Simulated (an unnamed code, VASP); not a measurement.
# Sr: VASP beside the unnamed code

```
Sr
1.0
     4.19454    0.00000    0.00000
    -2.09727    3.63258    0.00000
     0.41271    0.00000    6.87853
Sr
2
Direct
  0.33606 0.67212 0.25000
  0.66394 0.32788 0.75000
```

Change from the starting cell: shear of c along a, cell held, atoms relaxed: +6.0 %.

Alike in both runs: functional PBEsol; k mesh 12 × 12 × 8; occupations gaussian, width 0.1 eV; no spin polarisation.

The unnamed code relaxed the structure, and its values are those at the end. VASP's run is a single point on that final structure, the one shown.

|  | VASP | unnamed code |
| --- | --- | --- |
| version | VASP 6.6.1 | unnamed code |
| potentials or method | VASP PAW PBE potentials, release 64 (Sr_sv) | scalar-relativistic, plane waves, PAW |
| plane-wave cutoff (eV) | 520 | 420 |
| valence electrons in the cell | 20 | 20 |

|  | VASP | unnamed code | unnamed code less VASP |
| --- | --- | --- | --- |
| gap on the k mesh at the Fermi level (eV) | none | none | - |
| pressure (GPa) | 0.0 | 0.0 | -0.01 |

VASP's potentials were made for PBE, not for PBEsol. A gap of «none» marks a metal or a gap that the smearing closes. With one functional, cell and mesh, what is left measures potentials, basis and numerics. The unnamed code's warnings: stress scf threshold loose.

How long it took:

- unnamed code: 79 s of wall time on 1 thread of an Arm Neoverse V1, started by `dft run input.yaml --threads 1 --pin off --max-ram 2560MiB --backend cpu --events-out ev --progress --plain --runs-dir out`.

Each run was timed once on a host shared with other jobs, which can slow it. The unnamed code's time covers its whole relaxation, of 3 steps. The unnamed code was a development build.
